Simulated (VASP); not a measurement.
# BaF2 (I4/mmm) in VASP: notebook

The runs below take BaF2 through single point, with PBE.

Program: VASP 6.6.1. These are calculated values, not measurements. Logs are shortened: lines on timing, memory, paths and dates and some standing lists are left out, and cuts for length are marked.

### Step 1. The cell of the first run

The structure is tetragonal, space group I4/mmm (No. 139). Conventional cell: a = 4.165 Å, b = 4.165 Å, c = 6.200 Å, α = 90.00°, β = 90.00°, γ = 90.00°. Ba (site symmetry 4/mmm) has 8 F at 2.60 Å within 3.4 Å. Within 3.4 Å of F (site symmetry -4m2) lie 4 Ba at 2.60 Å and 6 F at 2.95 to 3.10 Å.

### Step 2. Single point, PBE (strain -0.050 along x and y, +0.000 along z)

Input file INCAR:

```
SYSTEM = BaF2
PREC     = Accurate       ! precision mode
ENCUT    = 600            ! plane-wave cutoff, eV
EDIFF    = 1E-6           ! SCF threshold, eV
ISMEAR   = 0              ! smearing method
SIGMA    = 0.05           ! smearing width, eV
LREAL    = .FALSE.        ! projectors in reciprocal space
LASPH    = .TRUE.         ! aspherical terms in the spheres
NELM     = 120            ! most SCF steps
ALGO     = Normal         ! electronic algorithm
ISIF     = 2              ! what is computed and relaxed
LWAVE    = .FALSE.        ! write WAVECAR
LCHARG   = .FALSE.        ! write CHGCAR
GGA      = PE             ! functional
NBANDS   = 19             ! bands
GGA_COMPAT= .FALSE.
```

Input file KPOINTS:

```
regular mesh
0
G
  6 6 6
  0 0 0
```

Input file POSCAR:

```
BaF2
1.0
    0.0000000000      2.9450475000      3.1000500000
    2.9450475000      0.0000000000      3.1000500000
    2.9450475000      2.9450475000      0.0000000000
Ba F
1 2
Direct
    0.0000000000      0.0000000000      0.0000000000
    0.2500000000      0.2500000000      0.2500000000
    0.7500000000      0.7500000000      0.7500000000
```

Potentials or basis: VASP PAW PBE potentials, release 64 (Ba_sv, F).

Command:

```bash
cat potpaw_PBE.64/Ba_sv/POTCAR potpaw_PBE.64/F/POTCAR > POTCAR
mpirun -np 1 vasp_std > vasp.out
```

OUTCAR:

```text
SYSTEM = BaF2
   PREC = Accurate
   ENCUT = 600
   EDIFF = 1E-6
   ISMEAR = 0
   LREAL = .FALSE.
   LASPH = .TRUE.
   NELM = 120
   ISIF = 2
   GGA = PE

 ion  position               nearest neighbor table
   1  0.000  0.000  0.000-   2 2.60   3 2.60   3 2.60   3 2.60   3 2.60   2 2.60   2 2.60   2 2.60

   2  0.250  0.250  0.250-   1 2.60   1 2.60   1 2.60   1 2.60
   3  0.750  0.750  0.750-   1 2.60   1 2.60   1 2.60   1 2.60

  LATTYP: Found a body centered tetragonal cell.
 ALAT       =     4.1649261163
 C/A-ratio  =     1.4886458551

  Lattice vectors:

 A1 = (  -2.9450475000,   0.0000000000,   3.1000500000)
 A2 = (   2.9450475000,   0.0000000000,   3.1000500000)
 A3 = (   0.0000000000,   2.9450475000,  -3.1000500000)

Analysis of symmetry for initial positions (statically):
=====================================================================
 Subroutine PRICEL returns:
 Original cell was already a primitive cell.

 Routine SETGRP: Setting up the symmetry group for a
 body centered tetragonal supercell.

 Subroutine GETGRP returns: Found 16 space group operations
 (whereof 16 operations were pure point group operations)
 out of a pool of 16 trial point group operations.

The static configuration has the point symmetry D_4h.

Analysis of symmetry for dynamics (positions and initial velocities):
=====================================================================
 Subroutine PRICEL returns:
 Original cell was already a primitive cell.

 Routine SETGRP: Setting up the symmetry group for a
 body centered tetragonal supercell.

 Subroutine GETGRP returns: Found 16 space group operations
 (whereof 16 operations were pure point group operations)
 out of a pool of 16 trial point group operations.

The dynamic configuration has the point symmetry D_4h.

 Subroutine INISYM returns: Found 16 space group operations
 (whereof 16 operations are pure point group operations),
 and found     1 'primitive' translations

----------------------------------------------------------------------------------------

                                     Primitive cell

  volume of cell :      53.7754

  direct lattice vectors                    reciprocal lattice vectors
[... 85 lines left out ...]
   LSORBIT =      F    spin-orbit coupling
   LASPH  =      T    aspherical Exc in radial PAW
   ENCUT  =  600.0 eV  44.10 Ry    6.64 a.u.   8.54  8.54  8.32*2*pi/ulx,y,z
   NELM   =    120;   NELMIN=  2; NELMDL= -5     # of ELM steps
   EDIFF  = 0.1E-05   stopping-criterion for ELM
   LREAL  =      F    real-space projection
   EDIFFG = 0.1E-04   stopping-criterion for IOM
   NSW    =      0    number of steps for IOM
   IBRION =     -1    ionic relax: 0-MD 1-quasi-New 2-CG
   NFREE  =      0    steps in history (QN), initial steepest desc. (CG)
   ISIF   =      2    stress and relaxation
   ISYM   =      2    0-nonsym 1-usesym 2-fastsym
   POTIM  = 0.5000    time-step for ionic-motion
   TEBEG  =    0.0;   TEEND  =   0.0 temperature during run
   PSTRESS=    0.0 pullay stress
   NELECT =      24.0000    total number of electrons
   NUPDOWN=      -1.0000    fix difference up-down
   EMIN   =  10.00;   EMAX   =-10.00  energy-range for DOS
   EFERMI =   0.00;   METHOD = LEGACY
   ISMEAR =     0;   SIGMA  =   0.05  broadening in eV -4-tet -1-fermi 0-gaus
   EFERMI_NEDOS =   21; number of points for ismear=-14 and -15
   IALGO  =     38    algorithm
   IMIX   =      4    mixing-type and parameters
     AMIX     =   0.40;   BMIX     =  1.00
     AMIX_MAG =   1.60;   BMIX_MAG =  1.00
  volume/ion in A,a.u.               =      17.93       120.96
  Fermi-wavevector in a.u.,A,eV,Ry     =   1.251077  2.364193 21.295763  1.565194
  Thomas-Fermi vector in A             =   2.385042
   LORBIT       =      0    0 simple, 1 ext, 2 COOP (PROOUT), +10 PAW based schemes
   GGA     = PE    functional components
   LHFCALC =     F    Hartree Fock is set to
   AEXX    =    0.0000 exact exchange contribution
   IVDW    =     0    specifies the selected vdW correction
   LEPSILON=     F    determine dielectric tensor
   LRPA    =     F    only Hartree local field effects (RPA)
 non-spin polarized calculation
 Gauss-broadening in eV      SIGMA  =   0.05
  energy-cutoff  :      600.00
  volume of cell :       53.78
 maximum number of plane-waves:      1841
 NGX is ok and might be reduce to    36
   NGX = 17   NGY = 17   NGZ = 17

 number of electron      23.9999993 magnetization

 Free energy of the ion-electron system (eV)
  ---------------------------------------------------
  ext. energy  EPLUGINS =         0.00000000
  ---------------------------------------------------
  free energy    TOTEN  =       -16.86721751 eV

  energy without entropy =      -16.86721751  energy(sigma->0) =      -16.86721751

 E-fermi :  -1.3610     XC(G=0):  -9.1833

 val. band max:       -1.5794184452   @ k =   0.5000   0.1667   0.3333
 cond. band min:       5.5694881538   @ k =   0.0000   0.0000   0.0000
 fundamental gap:      7.1489065990
 Fermi energy:        -1.3609886283

 k-point     1 :       0.0000    0.0000    0.0000
  band No.  band energies     occupation
      1     -24.5429      2.00000
      2     -20.7112      2.00000
      3     -20.4753      2.00000
      4      -9.1987      2.00000
      5      -9.1635      2.00000
      6      -9.1635      2.00000
[... 505 lines left out ...]
      6      -9.0692      2.00000
[... 11 lines left out ...]
     18      12.3212      0.00000
     19      13.6140      0.00000

 [... further k-points ...]

------------------------ aborting loop because EDIFF is reached ----------------------------------------

  FORCE on cell =-STRESS in cart. coord.  units (eV):
  Direction    XX          YY          ZZ          XY          YZ          ZX
  --------------------------------------------------------------------------------------
  -------------------------------------------------------------------------------------
  Total        3.8203135      3.8203135      3.0552187      0.0000000     -0.0000000      0.0000000
  in kB      113.8220195    113.8220195     91.0268645      0.0000000     -0.0000000      0.0000000
  external PRESSURE =     106.2236345 kB  Pullay stress =       0.0000000 kB

 VOLUME and BASIS-vectors are now :
 -----------------------------------------------------------------------------
  energy-cutoff  :      600.00
  volume of cell :       53.78
      direct lattice vectors                 reciprocal lattice vectors
     0.000000000  2.945047500  3.100050000    -0.169776549  0.169776549  0.161287721
     2.945047500  0.000000000  3.100050000     0.169776549 -0.169776549  0.161287721
     2.945047500  2.945047500  0.000000000     0.169776549  0.169776549 -0.161287721

 POSITION                                       TOTAL-FORCE (eV/Angst)
 -----------------------------------------------------------------------------------
      0.00000      0.00000      0.00000         0.000000     -0.000000      0.000000
      1.47252      1.47252      1.55002        -0.000000     -0.000000      0.000000
      4.41757      4.41757      4.65008         0.000000      0.000000     -0.000000
 -----------------------------------------------------------------------------------
    total drift:                                0.000000      0.000000      0.000000

  FREE ENERGIE OF THE ION-ELECTRON SYSTEM (eV)
  ---------------------------------------------------
  free  energy   TOTEN  =       -16.8672175076 eV

  energy  without entropy=      -16.8672175076  energy(sigma->0) =      -16.86721751
```

stdout:

```text
POSCAR found type information on POSCAR BaF
 POSCAR found :  2 types and       3 ions
 scaLAPACK will be used
 LDA part: xc-table for (Slater+PW92), standard interpolation
 POSCAR, INCAR and KPOINTS ok, starting setup
 FFT: planning ... GRIDC
 FFT: planning ... GRID_SOFT
 FFT: planning ... GRID
 WAVECAR not read
 entering main loop
```

It took 57 s on 1 thread of Intel Xeon 8259CL, shared host; peak memory 0.22 GiB.

What came out:

| Quantity | Value |
| --- | --- |
| Free energy | -16.8672 eV |
| Pressure | 10.6 GPa |
| Band gap on the k mesh | 7.15 eV, indirect (least direct gap 7.25 eV) |

Caveat: the cell differs from its parent crystal (strain -0.050 along x and y, +0.000 along z); spin-orbit coupling is left out, which moves the levels of the heavy elements. A k mesh can miss the band edges.

### Step 3. Single point, PBE (strain -0.025 along x and y, -0.050 along z)

Input file INCAR:

```
PREC = Accurate
ENCUT = 600
EDIFF = 1E-6
ISMEAR = 0
SIGMA = 0.05
LREAL = F
LASPH = T
NELM = 120
ALGO = Normal
ISIF = 2
LWAVE = F
LCHARG = F
GGA = PE
NBANDS = 19
GGA_COMPAT = F
```

Input file KPOINTS:

```
Automatic mesh
0
Gamma
  6 6 6
```

Input file POSCAR:

```
BaF2
1.0
    0.0000000000      3.0225487500      2.9450475000
    3.0225487500      0.0000000000      2.9450475000
    3.0225487500      3.0225487500      0.0000000000
Ba F
1 2
Direct
    0.0000000000      0.0000000000      0.0000000000
    0.2500000000      0.2500000000      0.2500000000
    0.7500000000      0.7500000000      0.7500000000
```

Potentials or basis: VASP PAW PBE potentials, release 64 (Ba_sv, F).

Command:

```bash
cat potpaw_PBE.64/Ba_sv/POTCAR potpaw_PBE.64/F/POTCAR > POTCAR
mpirun -np 1 vasp_std > vasp.out
```

Run time: 60 s. Hardware: 1 thread of Intel Xeon 8259CL, shared host; peak memory 0.22 GiB.

The run converged. Its results:

| Item | Value |
| --- | --- |
| Free energy | -16.8794 eV |
| Pressure | 10.6 GPa |
| Band gap on the k mesh | 7.19 eV, indirect (least direct gap 7.28 eV) |

Stress tensor (GPa, compression positive):
```
10.26  0.00  0.00
 0.00 10.26  0.00
 0.00  0.00 11.38
```

Levels at points of the mesh, in eV from the valence-band top:
```tsv
k point	band 10	band 11	band 12	band 13	band 14	band 15
(0.00, 0.00, 0.00)	-0.17	-0.17	-0.09	7.19	9.39	9.67
(0.50, 0.00, 0.00)	-0.37	-0.19	-0.15	9.55	9.56	9.72
(0.50, 0.50, 0.00)	-0.22	-0.22	-0.17	7.42	9.67	11.26
(0.50, 0.00, 0.50)	-0.31	-0.29	-0.24	7.38	9.42	11.27
```

Caveat: the cell differs from its parent crystal (strain -0.025 along x and y, -0.050 along z); spin-orbit coupling is left out, which moves the levels of the heavy elements. A k mesh can miss the band edges.
